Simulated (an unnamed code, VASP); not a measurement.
# LaZn in VASP and in the unnamed code

File INCAR:

```
ALGO = Normal
EDIFF = 1E-8
ENCUT = 520
GGA = CA
ISIF = 2
ISMEAR = -1
LASPH = T
LCHARG = F
LEFG = T
LREAL = F
LWAVE = F
NBANDS = 18
NELM = 100
PREC = Accurate
SIGMA = 0.05
```

Contents of KPOINTS:

```
k-points
0
Gamma
  9 9 9
```

POSCAR

```
LaZn
1.0
    3.8235480841      0.0000000000      0.0000000000
    0.0000000000      3.8235480841      0.0000000000
    0.0000000000      0.0000000000      3.8235480841
La Zn
1 1
Direct
    0.5000000000      0.5000000000      0.5000000000
    0.0000000000      0.0000000000      0.0000000000
```

Input for the unnamed code:

```yaml
crystal:
  lattice:
    - [3.8235480841, 0.0, 0.0]
    - [0.0, 3.8235480841, 0.0]
    - [0.0, 0.0, 3.8235480841]
  atoms:
    - { symbol: La, position: [0.5, 0.5, 0.5] }
    - { symbol: Zn, position: [0.0, 0.0, 0.0] }
kpoints:
  mp_grid: { grid: [9, 9, 9] }
scf:
  occupations: { method: fermi_dirac, width: 0.05 }
hamiltonian:
  xc: lda
  pseudopotentials: { kind: paw }
output:
  forces: true
  stress: true
  eigenvalues: true
  efg: { contact_densities: true }
```

Change from the starting cell: volume scaled by 1.06, PAW files.

Alike in both runs: task electric field gradients; functional LDA; k mesh 9 × 9 × 9; occupations fermi-dirac, width 0.05 eV; no spin polarisation.

|  | VASP | unnamed code |
| --- | --- | --- |
| version | VASP 6.6.1 | unnamed code |
| potentials or method | VASP PAW LDA potentials, release 64 (La, Zn) | PAW with the unnamed code's default frozen-core files, scalar-relativistic |
| plane-wave cutoff (eV) | 520 | 420 |
| valence electrons in the cell | 23 | 23 |

|  | VASP | unnamed code | unnamed code less VASP |
| --- | --- | --- | --- |
| pressure (GPa) | -6.1 | -6.1 | -0.03 |

LDA's correlation is that of Perdew and Zunger in VASP and of Perdew and Wang (1992) in the unnamed code.

Neither program's run includes spin-orbit coupling.

Time and hardware:

|  | VASP | unnamed code |
| --- | --- | --- |
| wall time | not given | 4.5 s |
| run on | 1 core | 1 thread |
| processor | Intel Xeon Platinum 8488C (Sapphire Rapids) | Arm Neoverse V1 |
| launch command | `mpirun -np 1 vasp_std > vasp.out` | `dft run input.yaml --threads 1 --pin off --max-ram 3072MiB --backend cpu --events-out ev --progress --plain --runs-dir out` |

Each time is that of a single run on a host shared with other jobs, which can slow it. A run may also have computed things that aren't shown. The unnamed code was a development build. These times show the scale of the cost.
